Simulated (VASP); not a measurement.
# BaTiO3 (Amm2) in VASP: single point with PBE+U

Aim: the single point of BaTiO3 with PBE+U.

Everything below comes from runs of VASP 6.6.1. Logs are shortened: lines on timing, memory, paths and dates and some standing lists are left out, and cuts for length are marked.

### Step 1. The cell of the first run

Symmetry: Amm2, No. 38, orthorhombic system. The conventional cell has a = 3.808 Å, b = 5.459 Å, c = 5.483 Å, α = 90.00°, β = 90.00°, γ = 90.00°. Ba (site symmetry mm2) has 12 O at 2.65 to 2.83 Å and 8 Ti at 3.29 to 3.39 Å within 3.5 Å. Within 2.4 Å of Ti (site symmetry mm2) lie 6 O at 1.79 to 2.08 Å. O (site symmetry mm2) has 2 Ti at 1.91 Å within 2.5 Å. Within 2.4 Å of O (site symmetry m) lie 2 Ti at 1.79 to 2.08 Å.

### Step 2. Single point, PBE+U (strain -0.050 along x and y, -0.050 along z)

INCAR

```
  ALGO = Normal
  EDIFF = 1E-6
  ENCUT = 1340
  GGA = PE
  GGA_COMPAT = False
  ISIF = 2
  ISMEAR = 0
  LASPH = True
  LCHARG = True
  LDAU = True
  LDAUJ = 0 0 0
  LDAUL = -1 2 -1
  LDAUPRINT = 1
  LDAUTYPE = 2
  LDAUU = 0 4 0
  LELF = True
  LMAXMIX = 4
  LREAL = False
  LVHAR = True
  LWAVE = False
  NBANDS = 28
  NELM = 200
  PREC = Accurate
  SIGMA = 0.05
```

KPOINTS

```
k-points
0
Gamma
  6 6 6
```

POSCAR

```
BaTiO3
1.0
    3.8078084423      0.0000000000      0.0000000000
    0.0000000000      2.7296174090      2.7416225185
    0.0000000000     -2.7296174090      2.7416225185
Ba Ti O
1 1 3
Direct
    0.0000000000      0.0080771898      0.0080771898
    0.5000000000      0.5197092923      0.5197092923
    0.0000000000      0.4916268263      0.4916268263
    0.5000000000      0.4938075436      0.9829991481
    0.5000000000      0.9829991481      0.4938075436
```

Potentials or basis: VASP PAW PBE potentials, release 64 (Ba_sv, Ti_sv, O_h).

The run is started by

```
$ cat potpaw_PBE.64/Ba_sv/POTCAR potpaw_PBE.64/Ti_sv/POTCAR potpaw_PBE.64/O_h/POTCAR > POTCAR
$ mpirun -np 1 vasp_std > vasp.out
```

OUTCAR:

```text
EDIFF = 1E-6
   ENCUT = 1340
   GGA = PE
   ISIF = 2
   ISMEAR = 0
   LASPH = True
   LREAL = False
   NELM = 200
   PREC = Accurate

 ion  position               nearest neighbor table
   1  0.000  0.008  0.008-   3 2.65   4 2.68   5 2.68   4 2.68   5 2.68   3 2.73   3 2.73   5 2.76
                             4 2.76   5 2.76   4 2.76   3 2.83   2 3.29   2 3.29   2 3.33   2 3.33
   2  0.500  0.520  0.520-   4 1.79   5 1.79   3 1.91   3 1.91   5 2.08   4 2.08   1 3.29   1 3.29
                             1 3.33   1 3.33   1 3.33   1 3.33   1 3.39   1 3.39
   3  0.000  0.492  0.492-   2 1.91   2 1.91   1 2.65   1 2.73   1 2.73   1 2.83
   4  0.500  0.494  0.983-   2 1.79   2 2.08   1 2.68   1 2.68   1 2.76   1 2.76
   5  0.500  0.983  0.494-   2 1.79   2 2.08   1 2.68   1 2.68   1 2.76   1 2.76

  LATTYP: Found a base centered orthorhombic cell.
 ALAT       =     5.4592348180
 B/A-ratio  =     1.0043980924
 C/A-ratio  =     0.6974985633

  Lattice vectors:

 A1 = (   0.0000000000,   2.7296174090,  -2.7416225185)
 A2 = (   0.0000000000,   2.7296174090,   2.7416225185)
 A3 = (   3.8078084423,   0.0000000000,   0.0000000000)

Analysis of symmetry for initial positions (statically):
=====================================================================
 Subroutine PRICEL returns:
 Original cell was already a primitive cell.

 Routine SETGRP: Setting up the symmetry group for a
 base centered orthorhombic supercell.

 Subroutine GETGRP returns: Found  4 space group operations
 (whereof  4 operations were pure point group operations)
 out of a pool of  8 trial point group operations.

The static configuration has the point symmetry C_2v.

Analysis of symmetry for dynamics (positions and initial velocities):
=====================================================================
 Subroutine PRICEL returns:
 Original cell was already a primitive cell.

 Routine SETGRP: Setting up the symmetry group for a
 base centered orthorhombic supercell.

[... 162 lines left out ...]
  0.0000  0.0000  0.0000  0.1171  0.0000
  0.0000  0.0000 -0.0593  0.0000  0.2426

spin component  2

  0.1177  0.0000  0.0000  0.0000  0.0000
  0.0000  0.2810  0.0000  0.0000  0.0000
  0.0000  0.0000  0.1528  0.0000 -0.0593
  0.0000  0.0000  0.0000  0.1171  0.0000
  0.0000  0.0000 -0.0593  0.0000  0.2426

 occupancies and eigenvectors

  o =  0.1171  v =  0.0000  0.0000 -0.0000  1.0000 -0.0000  0.0000  0.0000  0.0000  0.0000  0.0000      0.0000  0.0000  0.0000  0.0000  0.0000  0.0000  0.0000  0.0000  0.0000  0.0000
  o =  0.1171  v =  0.0000  0.0000  0.0000  0.0000  0.0000  0.0000  0.0000 -0.0000  1.0000 -0.0000      0.0000  0.0000  0.0000  0.0000  0.0000  0.0000  0.0000  0.0000  0.0000  0.0000
  o =  0.1177  v =  1.0000  0.0000  0.0000  0.0000  0.0000  0.0000  0.0000  0.0000  0.0000  0.0000      0.0000  0.0000  0.0000  0.0000  0.0000  0.0000  0.0000  0.0000  0.0000  0.0000
  o =  0.1177  v =  0.0000  0.0000  0.0000  0.0000  0.0000  1.0000  0.0000  0.0000  0.0000  0.0000      0.0000  0.0000  0.0000  0.0000  0.0000  0.0000  0.0000  0.0000  0.0000  0.0000
  o =  0.1233  v =  0.0000  0.0000 -0.8955 -0.0000 -0.4451  0.0000  0.0000  0.0000  0.0000  0.0000      0.0000  0.0000  0.0000  0.0000  0.0000  0.0000  0.0000  0.0000  0.0000  0.0000
  o =  0.1233  v =  0.0000  0.0000  0.0000  0.0000  0.0000  0.0000  0.0000 -0.8955 -0.0000 -0.4451      0.0000  0.0000  0.0000  0.0000  0.0000  0.0000  0.0000  0.0000  0.0000  0.0000
  o =  0.2721  v =  0.0000  0.0000  0.0000  0.0000  0.0000  0.0000  0.0000 -0.4451  0.0000  0.8955      0.0000  0.0000  0.0000  0.0000  0.0000  0.0000  0.0000  0.0000  0.0000  0.0000
  o =  0.2721  v =  0.0000  0.0000 -0.4451  0.0000  0.8955  0.0000  0.0000  0.0000  0.0000  0.0000      0.0000  0.0000  0.0000  0.0000  0.0000  0.0000  0.0000  0.0000  0.0000  0.0000
  o =  0.2810  v =  0.0000  0.0000  0.0000  0.0000  0.0000  0.0000  1.0000  0.0000  0.0000  0.0000      0.0000  0.0000  0.0000  0.0000  0.0000  0.0000  0.0000  0.0000  0.0000  0.0000
  o =  0.2810  v =  0.0000  1.0000  0.0000  0.0000  0.0000  0.0000  0.0000  0.0000  0.0000  0.0000      0.0000  0.0000  0.0000  0.0000  0.0000  0.0000  0.0000  0.0000  0.0000  0.0000

 number of electron      39.9999999 magnetization

 Free energy of the ion-electron system (eV)
  ---------------------------------------------------
  ext. energy  EPLUGINS =         0.00000000
  ---------------------------------------------------
  free energy    TOTEN  =       -36.19428676 eV

  energy without entropy =      -36.19428676  energy(sigma->0) =      -36.19428676

 E-fermi :   5.6554     XC(G=0): -11.8862

 val. band max:        5.3152021538   @ k =   0.5000   0.5000   0.5000
 cond. band min:       8.2028199608   @ k =   0.0000   0.0000   0.0000
 fundamental gap:      2.8876178069
 Fermi energy:         5.6554076047

 k-point     1 :       0.0000    0.0000    0.0000
  band No.  band energies     occupation
      1     -51.5222      2.00000
      2     -27.8366      2.00000
      3     -27.8203      2.00000
      4     -27.7657      2.00000
      5     -19.3190      2.00000
      6     -11.8456      2.00000
[... 733 lines left out ...]
     27      14.1912      0.00000
     28      14.6590      0.00000

 [... further k-points ...]

------------------------ aborting loop because EDIFF is reached ----------------------------------------

  FORCE on cell =-STRESS in cart. coord.  units (eV):
  Direction    XX          YY          ZZ          XY          YZ          ZX
  --------------------------------------------------------------------------------------
  -------------------------------------------------------------------------------------
  Total       14.0760080     14.3811010     13.6553691      0.0000000      0.0000000      0.0000000
  in kB      395.7086671    404.2855263    383.8835479      0.0000000      0.0000000      0.0000000
  external PRESSURE =     394.6259138 kB  Pullay stress =       0.0000000 kB

 VOLUME and BASIS-vectors are now :
 -----------------------------------------------------------------------------
  energy-cutoff  :     1340.00
  volume of cell :       56.99
      direct lattice vectors                 reciprocal lattice vectors
     3.807808442  0.000000000  0.000000000     0.262618253  0.000000000  0.000000000
     0.000000000  2.729617409  2.741622518     0.000000000  0.183175854  0.182373757
     0.000000000 -2.729617409  2.741622518     0.000000000 -0.183175854  0.182373757

 POSITION                                       TOTAL-FORCE (eV/Angst)
 -----------------------------------------------------------------------------------
      0.00000      0.00000      0.04429         0.000000     -0.000000     -0.247782
      1.90390      0.00000      2.84969         0.000000     -0.000000     -2.292499
      0.00000      0.00000      2.69571         0.000000     -0.000000     -0.108918
      1.90390     -1.33531      4.04885         0.000000     -1.428375      1.324599
      1.90390      1.33531      4.04885         0.000000      1.428375      1.324599
 -----------------------------------------------------------------------------------
    total drift:                                0.000000      0.000000     -0.001133

  FREE ENERGIE OF THE ION-ELECTRON SYSTEM (eV)
  ---------------------------------------------------
  free  energy   TOTEN  =       -36.1942867583 eV

  energy  without entropy=      -36.1942867583  energy(sigma->0) =      -36.19428676
```

OSZICAR:

```text
N       E                     dE             d eps       ncg     rms          rms(c)
DAV:   1     0.707331964401E+03    0.70733E+03   -0.36491E+04  2912   0.319E+03
DAV:   2     0.825227062991E+02   -0.62481E+03   -0.59584E+03  3024   0.677E+02
DAV:   3    -0.390240186546E+02   -0.12155E+03   -0.11487E+03  4212   0.222E+02
DAV:   4    -0.470097495235E+02   -0.79857E+01   -0.79536E+01  4088   0.560E+01
DAV:   5    -0.473030426933E+02   -0.29329E+00   -0.29302E+00  4380   0.102E+01    0.282E+01
DAV:   6    -0.357414104120E+02    0.11562E+02   -0.50522E+01  4372   0.749E+01    0.103E+01
DAV:   7    -0.361877310699E+02   -0.44632E+00   -0.70475E+00  4076   0.166E+01    0.744E+00
DAV:   8    -0.362042100411E+02   -0.16479E-01   -0.11239E+00  3884   0.956E+00    0.157E+00
DAV:   9    -0.362022559865E+02    0.19541E-02   -0.12744E-01  3988   0.328E+00    0.996E-01
DAV:  10    -0.361981976955E+02    0.40583E-02   -0.12616E-01  4052   0.262E+00    0.581E-01
DAV:  11    -0.361942606270E+02    0.39371E-02   -0.24475E-02  4340   0.113E+00    0.181E-01
DAV:  12    -0.361943340206E+02   -0.73394E-04   -0.29997E-03  3708   0.558E-01    0.925E-02
DAV:  13    -0.361942908087E+02    0.43212E-04   -0.33372E-04  3656   0.185E-01    0.244E-02
DAV:  14    -0.361942866413E+02    0.41674E-05   -0.82142E-05  4196   0.681E-02    0.195E-02
DAV:  15    -0.361942867583E+02   -0.11705E-06   -0.73520E-06  3476   0.267E-02
   1 F= -.36194287E+02 E0= -.36194287E+02  d E =-.102476E-23
```

It took 2.5 min on 1 thread of AMD EPYC 9R45 (Zen 5), shared host; peak memory 0.53 GiB.

Results:

```yaml
Free_energy: -36.1943 eV
Pressure: 39.5 GPa
Largest_force: 2.292 eV/Å
Band_gap_on_the_k_mesh: 2.89 eV (least direct gap 3.17 eV)
```

Forces on the atoms (eV/Å):
```
Ba   0.000  0.000 -0.248
Ti   0.000  0.000 -2.292
O    0.000  0.000 -0.109
O    0.000 -1.428  1.325
O    0.000  1.428  1.325
```

Eigenvalues of the final occupation matrices:
```csv
site,spin,trace,eigenvalues
site 2 d,1,0.91,0.12 0.12 0.12 0.27 0.28
site 2 d,2,0.91,0.12 0.12 0.12 0.27 0.28
```

Caveat: the cell differs from its parent crystal (strain -0.050 along x and y, -0.050 along z); the cell stands under pressure; spin-orbit coupling is left out, which moves the levels of the heavy elements; forces of over 1 eV/Å act on the atoms, so gaps and moduli don't describe the material at rest. A k mesh can miss the band edges.
